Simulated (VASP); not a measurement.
Input of a VASP 6.6.1 run:

The input POSCAR:

```
SiC
1.0
    0.0000000000      1.9653808205      1.9653808205
    1.9653808205      0.0000000000      1.9653808205
    1.9653808205      1.9653808205      0.0000000000
Si C
1 1
Direct
    0.0000000000      0.0000000000      0.0000000000
    0.2500000000      0.2500000000      0.2500000000
```

The input INCAR.step1:

```
SYSTEM = SiC
PREC = Accurate
ENCUT = 660
ISMEAR = 0
SIGMA = 0.02
LREAL = .FALSE.
LASPH = .TRUE.
NELM = 120
GGA = PE
ALGO = Normal
EDIFF = 1E-5
LWAVE = .TRUE.
LCHARG = .FALSE.
GGA_COMPAT = .FALSE.
IBRION = 2
ISIF = 3
EDIFFG = -0.005
NELMIN = 4
NSW = 100
```

File INCAR.step2:

```
SYSTEM = SiC
PREC = Accurate
ENCUT = 660
EDIFF = 1E-7
ISMEAR = 0
SIGMA = 0.02
LREAL = .FALSE.
LASPH = .TRUE.
NELM = 120
ALGO = Normal
ISIF = 3
LWAVE = .FALSE.
LCHARG = .FALSE.
METAGGA = R2SCAN
LMIXTAU = .TRUE.
IBRION = 2
NSW = 100
EDIFFG = -0.002
PSTRESS = 1250.0
ISTART = 1
GGA_COMPAT = .FALSE.
NELMIN = 4
```

File KPOINTS:

```
regular mesh
0
G
  12 12 12
  0 0 0
```

Potentials or basis: VASP PAW PBE potentials, release 64 (Si, C).

Run with:

```bash
$ cat potpaw_PBE.64/Si/POTCAR potpaw_PBE.64/C/POTCAR > POTCAR
$ cp INCAR.step1 INCAR
$ mpirun -np 1 vasp_std > vasp.out
$ cp INCAR.step2 INCAR
$ mpirun -np 1 vasp_std > vasp.out
```

Task: Estimate the space group after relaxing (to 0.1 Å).

Result: F-43m (No. 216).

Task: What does it give for the relaxed cell?

Result: a = 2.778 Å, b = 2.778 Å, c = 2.778 Å, α = 60.00°, β = 60.00°, γ = 60.00°.

Step by step:
| step | energy change (eV) | largest force (eV/Å) | pressure (GPa) | volume (Å³) |
| --- | --- | --- | --- | --- |
| 1 | 0.0000 | 0.0000 | 124.05 | 15.18 |
| 2 | 0.0777 | 0.0000 | 128.20 | 15.08 |
| 3 | 0.0185 | 0.0000 | 125.04 | 15.16 |

Caveat: the cell is relaxed towards a set pressure, so the run minimises the enthalpy, not the energy; the PAW data sets were made with another functional, which shifts forces and pressure a little.

Cost: the r2SCAN cell relaxation behind this (2 atoms in its input) took 2 min (wall time) on one MPI rank of Intel Xeon 8481C. The host was shared with other jobs, which can slow a run.
